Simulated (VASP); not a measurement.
GaP: relaxation of cell and atoms with LDA

GaP:

```xyz
2
Lattice="0.0000 2.6957 2.6957 2.6957 0.0000 2.6957 2.6957 2.6957 0.0000" Properties=species:S:1:pos:R:3 pbc="T T T"
Ga    0.0000    0.0000    0.0000
P     4.0435    4.0435    4.0435
```

```json
{"Program": "VASP 6.6.1", "Task": "relaxation of cell and atoms", "Functional": "LDA", "Potentials or basis": "VASP PAW LDA potentials, release 64 (Ga_d, P)", "Cutoff": "500 eV", "k mesh": "8 × 8 × 8", "Occupations": "gaussian, width 0.01 eV", "Spin": "no spin polarisation", "Target pressure": "1 GPa", "Dipole correction": "no", "Further INCAR settings": "ALGO = Normal; EDIFF = 1e-07; IBRION = 2; EDIFFG = -0.001; NSW = 80; ISIF = 3"}
```

```
Relaxed volume                                             : 19.40 Å³/atom
Relaxed cell                                               : a = 3.800 Å, b = 3.800 Å, c = 3.800 Å, α = 60.00°, β = 60.00°, γ = 60.00°
Space group after relaxing (to 0.1 Å)                      : F-43m (No. 216)
Energy change on relaxing (the run minimises the enthalpy) : +0.6 meV/atom
Ionic steps                                                : 8
Pressure after relaxing                                    : 1.0 GPa
Band gap on the k mesh                                     : 1.41 eV (least direct gap 1.99 eV)
```

Step by step:
```csv
step,energy change (eV),largest force (eV/Å),pressure (GPa),volume (Å³)
1,0.0000,0.0000,0.12,39.18
2,0.0032,0.0000,1.61,38.57
3,0.0013,0.0000,0.99,38.80
4,0.0014,0.0000,1.03,38.79
5,0.0012,0.0000,0.97,38.81
6,0.0013,0.0000,1.01,38.80
7,0.0013,0.0000,0.98,38.80
8,0.0013,0.0000,1.00,38.80
```

Final structure:
```
CELL_PARAMETERS angstrom
0.00000 2.68704 2.68704
2.68704 0.00000 2.68704
2.68704 2.68704 0.00000
ATOMIC_POSITIONS crystal
Ga 0.00000 0.00000 0.00000
P 0.75000 0.75000 0.75000
```

Levels at points of the mesh, in eV from the valence-band top:
| k point | band 6 | band 7 | band 8 | band 9 | band 10 | band 11 | band 12 | band 13 |
| --- | --- | --- | --- | --- | --- | --- | --- | --- |
| (0.00, 0.00, 0.00) | -12.84 | 0.00 | 0.00 | 0.00 | 1.99 | 3.78 | 3.78 | 3.78 |
| (0.50, 0.00, 0.00) | -10.61 | -6.96 | -1.19 | -1.19 | 1.65 | 4.62 | 4.62 | 8.12 |
| (0.50, 0.50, 0.00) | -9.63 | -7.04 | -2.86 | -2.86 | 1.41 | 1.64 | 10.78 | 10.78 |

Wall time 28 s on 1 thread of Intel Xeon 8481C, on a shared host, peak memory 0.15 GiB.

Caveat: the cell is relaxed towards a set pressure, so the run minimises the enthalpy, not the energy. A k mesh can miss the band edges.
